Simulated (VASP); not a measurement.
Wanted: the native input for a VASP 6.6.1 run.

* Task: single point
* Functional: r2SCAN
* Potentials or basis: VASP PAW PBE potentials, release 64 (Mg_sv, O)
* Cutoff: 920 eV
* k mesh: 12 × 12 × 12
* Occupations: gaussian, width 0.02 eV
* Spin: no spin polarisation
* Dipole correction: no
* Further INCAR settings: ALGO = Normal; EDIFF = 1e-06; NBANDS = 18

The system is MgO2.

```
CELL_PARAMETERS angstrom
1.51958 0.87733 3.39932
-1.51958 0.87733 3.39932
0.00000 -1.75466 3.39932
ATOMIC_POSITIONS crystal
Mg 0.00000 0.00000 0.00000
O 0.42921 0.42921 0.42921
O 0.57079 0.57079 0.57079
```

The input as run:

POSCAR

```
MgO2
1.0
    1.5195806840      0.8773303169      3.3993235253
   -1.5195806840      0.8773303169      3.3993235253
    0.0000000000     -1.7546606339      3.3993235253
Mg O
1 2
Direct
    0.0000000000      0.0000000000      0.0000000000
    0.4292068049      0.4292068049      0.4292068049
    0.5707931951      0.5707931951      0.5707931951
```

INCAR.step1

```
  PREC = Accurate
  ENCUT = 920
  ISMEAR = 0
  SIGMA = 0.02
  LREAL = F
  LASPH = T
  NELM = 120
  NBANDS = 18
  GGA = PE
  ALGO = Normal
  EDIFF = 1E-5
  LWAVE = T
  LCHARG = F
  GGA_COMPAT = F
```

INCAR.step2

```
  PREC = Accurate
  ENCUT = 920
  EDIFF = 1E-6
  ISMEAR = 0
  SIGMA = 0.02
  LREAL = F
  LASPH = T
  NELM = 120
  ALGO = Normal
  ISIF = 2
  LWAVE = F
  LCHARG = F
  METAGGA = R2SCAN
  LMIXTAU = T
  NBANDS = 18
  ISTART = 1
  GGA_COMPAT = F
```

KPOINTS

```
regular mesh
0
Gamma
  12 12 12
```

Potentials or basis: VASP PAW PBE potentials, release 64 (Mg_sv, O).

Command:

```console
$ cat potpaw_PBE.64/Mg_sv/POTCAR potpaw_PBE.64/O/POTCAR > POTCAR
$ cp INCAR.step1 INCAR
$ mpirun -np 1 vasp_std > vasp.out
$ cp INCAR.step2 INCAR
$ mpirun -np 1 vasp_std > vasp.out
```

It gave:

- Pressure: 16.5 GPa
- Largest force: 0.224 eV/Å
- Band gap on the k mesh: 3.45 eV

Caveat: the cell stands under pressure; the PAW data sets were made with another functional, which shifts forces and pressure a little.

Wall time 18 min on 1 thread of Intel(R) Xeon(R) Platinum 8375C CPU @ 2.90GHz (Ice Lake), on a shared host, peak memory 0.38 GiB.
